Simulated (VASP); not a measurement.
# Cu (I4/mmm) in VASP: notebook, part 2 of 3

VASP 6.6.1. Earlier steps stand in the parts before.

**4. Single point, LDA (10.27 Å³/atom)**

This run uses another cell than the first one, of 10.27 Å³/atom.

INCAR

```
SYSTEM = Cu
PREC = Accurate
ENCUT = 520
EDIFF = 1E-7
ISMEAR = 0
SIGMA = 0.15
LREAL = .False.
LASPH = .True.
NELM = 60
ALGO = Normal
ISIF = 2
LWAVE = .False.
LCHARG = .True.
LELF = .True.
LVHAR = .True.
NBANDS = 12
```

KPOINTS

```
regular mesh
0
Gamma
  24 24 24
  0 0 0
```

POSCAR

```
Cu
1.0
   -1.4266284428      1.4266284428      1.2619955205
    1.4266284428     -1.4266284428      1.2619955205
    1.4266284428      1.4266284428     -1.2619955205
Cu
1
Direct
    0.0000000000      0.0000000000      0.0000000000
```

Potentials or basis: VASP PAW LDA potentials, release 64 (Cu).

Run with:

```console
$ cat potpaw_LDA.64/Cu/POTCAR > POTCAR
$ mpirun -np 1 vasp_std > vasp.out
```

OUTCAR:

```text
SYSTEM = Cu
   PREC = Accurate
   ENCUT = 520
   EDIFF = 1E-7
   ISMEAR = 0
   LREAL = .False.
   LASPH = .True.
   NELM = 60
   ISIF = 2

 ion  position               nearest neighbor table
   1  0.000  0.000  0.000-

  LATTYP: Found a body centered tetragonal cell.
 ALAT       =     2.8532568856
 C/A-ratio  =     0.8846000000

  Lattice vectors:

 A1 = (  -1.4266284428,   1.4266284428,   1.2619955205)
 A2 = (   1.4266284428,  -1.4266284428,   1.2619955205)
 A3 = (   1.4266284428,   1.4266284428,  -1.2619955205)

Analysis of symmetry for initial positions (statically):
=====================================================================
 Subroutine PRICEL returns:
 Original cell was already a primitive cell.

 Routine SETGRP: Setting up the symmetry group for a
 body centered tetragonal supercell.

 Subroutine GETGRP returns: Found 16 space group operations
 (whereof 16 operations were pure point group operations)
 out of a pool of 16 trial point group operations.

The static configuration has the point symmetry D_4h.

Analysis of symmetry for dynamics (positions and initial velocities):
=====================================================================
 Subroutine PRICEL returns:
 Original cell was already a primitive cell.

 Routine SETGRP: Setting up the symmetry group for a
 body centered tetragonal supercell.

 Subroutine GETGRP returns: Found 16 space group operations
 (whereof 16 operations were pure point group operations)
 out of a pool of 16 trial point group operations.

The dynamic configuration has the point symmetry D_4h.

 Subroutine INISYM returns: Found 16 space group operations
 (whereof 16 operations are pure point group operations),
 and found     1 'primitive' translations

----------------------------------------------------------------------------------------

                                     Primitive cell

  volume of cell :      10.2740

[... 112 lines left out ...]
   LHFCALC =     F    Hartree Fock is set to
   AEXX    =    0.0000 exact exchange contribution
   IVDW    =     0    specifies the selected vdW correction
   LEPSILON=     F    determine dielectric tensor
   LRPA    =     F    only Hartree local field effects (RPA)
 non-spin polarized calculation
 Gauss-broadening in eV      SIGMA  =   0.15
  energy-cutoff  :      520.00
  volume of cell :       10.27
 maximum number of plane-waves:       293
 NGX is ok and might be reduce to    18

 number of electron      10.9999986 magnetization

 Free energy of the ion-electron system (eV)
  ---------------------------------------------------
  ext. energy  EPLUGINS =         0.00000000
  ---------------------------------------------------
  free energy    TOTEN  =        -4.63499948 eV

  energy without entropy =       -4.63112992  energy(sigma->0) =       -4.63306470

 E-fermi :   9.2661     XC(G=0): -13.9368

 val. band max:        9.2638977071   @ k =   0.5000   0.2500   0.0833
 cond. band min:       9.2678174760   @ k =   0.5000   0.3333   0.0000
 fundamental gap:      0.0039197689
 Fermi energy:         9.2661185724

 k-point     1 :       0.0000    0.0000    0.0000
  band No.  band energies     occupation
      1      -1.2332      2.00000
      2       5.2185      2.00000
      3       5.8508      2.00000
      4       5.8508      2.00000
      5       6.4182      2.00000
      6       7.1082      2.00000
      7      34.0900      0.00000
      8      34.0900      0.00000
      9      38.0506      0.00000
     10      38.7575      0.00000
     11      39.1621      0.00000
     12      40.6459      0.00000
[... 331 lines left out ...]
 k-point    24 :       0.4583    0.0417    0.0000
  band No.  band energies     occupation
      1       3.3479      2.00000
      2       4.5050      2.00000
      3       6.7345      2.00000
      4       7.2451      2.00000
      5       7.5792      2.00000
      6       8.9077      1.99927
      7      15.0683      0.00000
      8      26.4253      0.00000
      9      27.1561      0.00000
     10      31.9405      0.00000
     11      35.4889      0.00000
     12      43.8625      0.00000

 [... further k-points ...]

------------------------ aborting loop because EDIFF is reached ----------------------------------------

  FORCE on cell =-STRESS in cart. coord.  units (eV):
  Direction    XX          YY          ZZ          XY          YZ          ZX
  --------------------------------------------------------------------------------------
  -------------------------------------------------------------------------------------
  Total        0.8844194      0.8844194      1.0803435      0.0000000     -0.0000000      0.0000000
  in kB      137.9206430    137.9206430    168.4739976      0.0000000     -0.0000000      0.0000000
  external PRESSURE =     148.1050945 kB  Pullay stress =       0.0000000 kB

 VOLUME and BASIS-vectors are now :
 -----------------------------------------------------------------------------
  energy-cutoff  :      520.00
  volume of cell :       10.27
      direct lattice vectors                 reciprocal lattice vectors
    -1.426628443  1.426628443  1.261995520     0.000000000  0.350476680  0.396197920
     1.426628443 -1.426628443  1.261995520     0.350476680  0.000000000  0.396197920
     1.426628443  1.426628443 -1.261995520     0.350476680  0.350476680  0.000000000

 POSITION                                       TOTAL-FORCE (eV/Angst)
 -----------------------------------------------------------------------------------
      0.00000      0.00000      0.00000         0.000000      0.000000     -0.000000
 -----------------------------------------------------------------------------------
    total drift:                                0.000000     -0.000000      0.000000

  FREE ENERGIE OF THE ION-ELECTRON SYSTEM (eV)
  ---------------------------------------------------
  free  energy   TOTEN  =        -4.6349994850 eV

  energy  without entropy=       -4.6311299166  energy(sigma->0) =       -4.63306470
```

stdout:

```text
POSCAR found type information on POSCAR Cu
 POSCAR found :  1 types and       1 ions
 scaLAPACK will be used
 LDA part: xc-table for (Slater(with rela. corr.)+CA(PZ))
 , standard interpolation
 POSCAR, INCAR and KPOINTS ok, starting setup
 FFT: planning ... GRIDC
 FFT: planning ... GRID_SOFT
 FFT: planning ... GRID
 WAVECAR not read
 entering main loop
```

Run time: 80 s. Hardware: 1 thread of AMD EPYC 7R13 (Zen 3), shared host; peak memory 0.19 GiB.

Results:

* Free energy: -4.6350 eV
* Pressure: 14.8 GPa
* Band gap on the k mesh: zero (an odd number of electrons rules out a gap without spin polarisation)

Levels at points of the mesh, in eV from the Fermi level:
| k point | band 3 | band 4 | band 5 | band 6 | band 7 | band 8 | band 9 | band 10 |
| --- | --- | --- | --- | --- | --- | --- | --- | --- |
| (0.00, 0.00, 0.00) | -3.42 | -3.42 | -2.85 | -2.16 | 24.82 | 24.82 | 28.78 | 29.49 |
| (0.50, 0.00, 0.00) | -2.50 | -1.95 | -1.53 | -0.56 | 5.68 | 17.66 | 18.02 | 22.23 |
| (0.50, 0.50, 0.00) | -2.94 | -2.44 | -1.63 | -1.58 | 4.18 | 21.04 | 22.13 | 25.49 |
| (0.50, 0.50, 0.50) | -1.76 | -1.76 | -1.62 | 7.13 | 7.13 | 12.40 | 13.50 | 14.62 |

Caveat: the cell stands under pressure.

**5. Single point, LDA (10.27 Å³/atom)**

This run uses another cell than the first one, of 10.27 Å³/atom.

INCAR

```
PREC = Accurate
ENCUT = 520
EDIFF = 1E-6
ISMEAR = 0
SIGMA = 0.15
LREAL = False
LASPH = True
NELM = 80
ALGO = Normal
ISIF = 2
LWAVE = False
LCHARG = True
LELF = True
LVHAR = True
NBANDS = 12
```

KPOINTS

```
regular mesh
0
Gamma
  24 24 24
```

POSCAR

```
Cu
1.0
   -1.4556142030      1.4556142030      1.2122355083
    1.4556142030     -1.4556142030      1.2122355083
    1.4556142030      1.4556142030     -1.2122355083
Cu
1
Direct
    0.0000000000      0.0000000000      0.0000000000
```

Run with:

```console
$ cat potpaw_LDA.64/Cu/POTCAR > POTCAR
$ mpirun -np 1 vasp_std > vasp.out
```

Wall time 78 s (1 thread of AMD EPYC 7R13 (Zen 3), shared host); peak memory 0.2 GiB.

Results (log left out):

```
Free energy            : -4.6174 eV
Pressure               : 16.1 GPa
Band gap on the k mesh : zero (an odd number of electrons rules out a gap without spin polarisation)
```

Stress tensor (GPa, compression positive):
```
12.30  0.00  0.00
 0.00 12.30  0.00
 0.00  0.00 23.62
```

Levels at points of the mesh, in eV from the Fermi level:
| k point | band 3 | band 4 | band 5 | band 6 | band 7 | band 8 | band 9 | band 10 |
| --- | --- | --- | --- | --- | --- | --- | --- | --- |
| (0.00, 0.00, 0.00) | -3.23 | -3.23 | -3.14 | -2.07 | 23.73 | 23.73 | 28.17 | 29.23 |
| (0.50, 0.00, 0.00) | -2.54 | -1.78 | -1.58 | -0.29 | 6.05 | 17.29 | 17.57 | 21.90 |
| (0.50, 0.50, 0.00) | -3.21 | -2.51 | -1.91 | -1.60 | 3.76 | 22.39 | 23.82 | 26.89 |
| (0.50, 0.50, 0.50) | -1.77 | -1.77 | -1.58 | 6.39 | 6.39 | 12.92 | 13.98 | 14.44 |

Caveat: the stress differs along the axes, from 12 to 24 GPa.

(Part 2 of 3 ends here.)
